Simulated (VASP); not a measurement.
Wanted: the native input for a VASP 6.6.1 run.

- Task: single point
- Functional: PBEsol
- Potentials or basis: VASP PAW PBE potentials, release 64 (Pd)
- Cutoff: 400 eV
- k mesh: 7 × 7 × 3
- Occupations: methfessel-paxton, width 0.1 eV
- Spin: no spin polarisation
- Dipole correction: no
- Further INCAR settings: ALGO = Normal; EDIFF = 1e-06; NBANDS = 105

The structure of Pd (an interface model) lies in POSCAR:

```
Pd
1.0
    3.8748399985      0.0000000000      0.0000000000
   -1.9374199993      4.3322028429      0.0000000000
    0.0000000000      0.0000000000     16.2493800991
Pd
18
Direct
    0.0268353328      0.0536706657      0.0187738090
    0.7210547464      0.4421094928      0.0472064503
    0.4075387695      0.8150775390      0.1129426628
    0.1087483089      0.2174966179      0.1706846746
    0.8025148650      0.6050297301      0.2182155000
    0.5000000000      1.0000000000      0.2743270896
    0.1974851350      0.3949702699      0.3304386792
    0.8912516911      0.7825033821      0.3779695047
    0.5924612305      0.1849224610      0.4357115164
    0.2789452536      0.5578905072      0.5014477289
    0.9731646672      0.9463293343      0.5298803702
    0.6188692992      0.2377385984      0.6081166793
    0.9000683562      0.8001367125      0.6772620832
    0.2024802811      0.4049605622      0.7146710473
    0.5000000000      1.0000000000      0.7743270896
    0.7975197189      0.5950394378      0.8339831320
    0.0999316438      0.1998632875      0.8713920960
    0.3811307008      0.7622614016      0.9405375000
```

These files were run (other wordings do the same):

INCAR

```
  ALGO = Normal
  EDIFF = 1E-6
  ENCUT = 400
  GGA = PS
  GGA_COMPAT = F
  ISIF = 2
  ISMEAR = 1
  LASPH = T
  LCHARG = F
  LREAL = F
  LWAVE = F
  NBANDS = 105
  NELM = 120
  PREC = Accurate
  SIGMA = 0.1
```

KPOINTS

```
k-points
0
Gamma
  7 7 3
```

Potentials or basis: VASP PAW PBE potentials, release 64 (Pd).

Command:

```bash
$ cat potpaw_PBE.64/Pd/POTCAR > POTCAR
$ mpirun -np 1 vasp_std > vasp.out
```

It gave:

```
Pressure               : -1.9 GPa
Largest force          : 0.012 eV/Å
Band gap on the k mesh : zero (bands 90 and 91 overlap by 0.21 eV)
```

Caveat: the PAW data sets were made with another functional, which shifts forces and pressure a little.

Wall time 61 min on 1 thread of Intel Xeon 8259CL, with other jobs on the host, peak memory 0.66 GiB.
